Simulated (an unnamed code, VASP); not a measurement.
## MoSe2 in VASP and in the unnamed code

```
Se Mo
1.0
     3.26933    0.00000    0.00000
    -1.63467    2.83132    0.00000
     0.00000    0.00000   31.43781
Se Mo
6 3
Cartesian
  1.6347 0.9438 7.4985
  1.6347 0.9438 10.8253
  0.0000 1.8875 14.0546
  0.0000 1.8875 17.3833
  1.6347 0.9438 20.6125
  1.6347 0.9438 23.9393
  0.0000 1.8875 9.1606
  1.6347 0.9438 15.7189
  0.0000 1.8875 22.2773
```

Alike in both runs: functional PBEsol; k mesh 9 × 9 × 1; occupations gaussian, width 0.05 eV; no spin polarisation.

The unnamed code relaxed the structure, and its values are those at the end. VASP's run is a single point on that final structure, the one shown.

```csv
,VASP,unnamed code
version,VASP 6.6.1,unnamed code
potentials or method,"VASP PAW PBE potentials, release 64 (Se, Mo_sv)","scalar-relativistic, plane waves, PAW"
plane-wave cutoff (eV),400,420
valence electrons in the cell,78,138
```

```csv
,VASP,unnamed code,unnamed code less VASP
gap on the k mesh at the Fermi level (eV),1.17,1.17,+0.003
least direct gap on the mesh (eV),1.52,1.52,-0.001
rms of the force components (eV/Å),0.023,0.000,-0.0230
```

VASP's potentials were made for PBE, not for PBEsol. VASP's potentials hold 78 valence electrons a cell and the unnamed code's 138, so a difference there can come from the potentials and not from the codes.

Time and hardware:

|  | VASP | unnamed code |
| --- | --- | --- |
| wall time | not given | 27 s |
| run on | 1 core | 2 threads |
| processor | AMD EPYC 7R13 | Intel Xeon 6975P-C (Granite Rapids) |
| launch command | `mpirun -np 1 vasp_std > vasp.out` | `dft run input.yaml --threads 2 --pin off --max-ram 5120MiB --backend cpu --events-out ev --progress --plain --runs-dir out` |

Each run was timed once on a shared host, so it is rough. The unnamed code's time covers its whole relaxation, of 3 steps. The unnamed code was a development build.
